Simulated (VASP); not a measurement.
## SrGe2Mo2: relaxation of cell and atoms with PBE

SrGe2Mo2:

```
Sr Ge Mo
1.0
     4.65571    0.00000    0.00000
     0.00000    4.65571    0.00000
     0.00000    0.00000    4.90237
Sr Ge Mo
1 2 2
Direct
  0.50000 0.50000 0.00000
  0.50000 0.50000 0.50000
  0.00000 0.00000 0.50000
  0.00000 0.50000 0.50000
  0.50000 0.00000 0.50000
```

The cell was generated, and may not be a known phase.

```json
{"Program": "VASP 6.6.1", "Task": "relaxation of cell and atoms", "Functional": "PBE", "Potentials or basis": "VASP PAW PBE potentials, release 64 (Sr_sv, Ge_d, Mo_sv)", "Cutoff": "600 eV", "k mesh": "4 × 4 × 4", "Occupations": "gaussian, width 0.1 eV", "Spin": "no spin polarisation", "Dipole correction": "no", "Further INCAR settings": "ALGO = Normal; EDIFF = 1e-06; IBRION = 2; EDIFFG = -0.04; NSW = 90; ISIF = 3"}
```

The relaxed volume is 29.39 Å³/atom. The relaxed cell is a = 4.919 Å, b = 4.919 Å, c = 6.071 Å, α = 90.00°, β = 90.00°, γ = 90.00°, the space group after relaxing (to 0.1 Å) is P4/mmm (No. 123) and the energy gained by relaxing is 674.4 meV/atom. The ionic steps are 8. The pressure after relaxing is 0.0 GPa and the band gap on the k mesh is zero (bands 33 and 34 overlap by 0.94 eV).

Stress tensor (GPa, compression positive):
```
 0.07  0.00  0.00
 0.00  0.07  0.00
 0.00  0.00 -0.08
```

Step by step:
```
step  energy change (eV)  largest force (eV/Å)  pressure (GPa)  volume (Å³)
   1              0.0000                0.0000           31.73       106.26
   2             -0.9155                0.0000          -11.14       184.84
   3             -2.7288                0.0000           -1.69       141.41
   4             -3.3610                0.0000            0.91       146.21
   5             -3.3704                0.0000            0.45       145.75
   6             -3.3702                0.0000            0.51       145.83
   7             -3.3708                0.0000           -0.37       147.81
   8             -3.3718                0.0000            0.02       146.93
```

Final structure:
```yaml
crystal:
  lattice:
    - [4.91934, 0.00000, 0.00000]
    - [0.00000, 4.91934, 0.00000]
    - [0.00000, 0.00000, 6.07138]
  atoms:
    - { symbol: Sr, position: [0.50000, 0.50000, 0.00000] }
    - { symbol: Ge, position: [0.50000, 0.50000, 0.50000] }
    - { symbol: Ge, position: [0.00000, 0.00000, 0.50000] }
    - { symbol: Mo, position: [0.00000, 0.50000, 0.50000] }
    - { symbol: Mo, position: [0.50000, 0.00000, 0.50000] }
```

Levels at points of the mesh, in eV from the Fermi level:
```
           k point  band 29  band 30  band 31  band 32  band 33  band 34  band 35  band 36  band 37  band 38
(0.00, 0.00, 0.00)    -1.73    -1.26    -1.26    -0.27    -0.07     0.29     0.29     0.96     1.31     2.04
(0.50, 0.00, 0.00)    -2.34    -2.24    -0.89    -0.72    -0.59    -0.39     1.84     2.05     2.27     2.40
(0.50, 0.50, 0.00)    -2.91    -2.73    -0.38    -0.38     0.51     0.55     1.26     1.26     1.36     1.36
(0.00, 0.00, 0.50)    -1.12    -1.12    -0.57    -0.26    -0.25     0.32     0.32     0.39     1.31     1.85
(0.50, 0.00, 0.50)    -2.55    -2.40    -0.51    -0.47    -0.37    -0.06     0.89     1.48     1.89     2.00
(0.50, 0.50, 0.50)    -3.19    -2.91    -0.28    -0.28     0.46     0.55     1.25     1.25     1.45     1.45
```

It took 11 min on 1 thread of AMD EPYC 7R13 Processor (Zen 3), on a shared host, peak memory 0.27 GiB.

Caveat: the volume moved by over 15 % at a fixed basis, so the end points are rough.
